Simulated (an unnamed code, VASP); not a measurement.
## Ge: VASP beside the unnamed code

```
Ge
1.0
     1.50293   -2.62064    0.00000
     1.50293    2.62064    0.00000
     0.00000    0.00000    4.72760
Ge
2
Direct
  0.66655 0.33345 0.25000
  0.33345 0.66655 0.75000
```

Change from the starting cell: strain +0.0100 x Voigt [1, 1, 0, 0, 0, 0], atoms carried along.

Alike in both runs: task single point; functional r2SCAN; k mesh 18 × 18 × 10; occupations gaussian, width 0.15 eV; no spin polarisation.

|  | VASP | unnamed code |
| --- | --- | --- |
| version | VASP 6.6.1 | unnamed code |
| potentials or method | VASP PAW PBE potentials, release 64 (Ge_d) | scalar-relativistic, plane waves, PAW |
| plane-wave cutoff (eV) | 520 | 500 |
| valence electrons in the cell | 28 | 28 |

|  | VASP | unnamed code | unnamed code less VASP |
| --- | --- | --- | --- |
| gap on the k mesh at the Fermi level (eV) | none | none | - |
| pressure (GPa) | 0.3 | 0.5 | +0.13 |
| traceless stress, the component that is largest in VASP (GPa) | 0.31 | 0.33 | +0.016 |

VASP's potentials were made for PBE, not for r2SCAN. A gap of «none» marks a metal or a gap that the smearing closes.

Cost of the runs:

|  | VASP | unnamed code |
| --- | --- | --- |
| wall time | not given | 57 s |
| run on | 1 core | 1 thread |
| processor | Intel Xeon 8259CL | Intel Xeon at 2.5 GHz (Skylake/Cascade Lake) |
| launch command | `mpirun -np 1 vasp_std > vasp.out` | `dft run input.yaml --threads 1 --pin off --max-ram 2560MiB --backend cpu --events-out ev --progress --plain --runs-dir out` |

Each time is that of a single run on a shared host, so it is rough. A run may also have computed things that aren't shown. The unnamed code was a development build. These times show the scale of the cost.
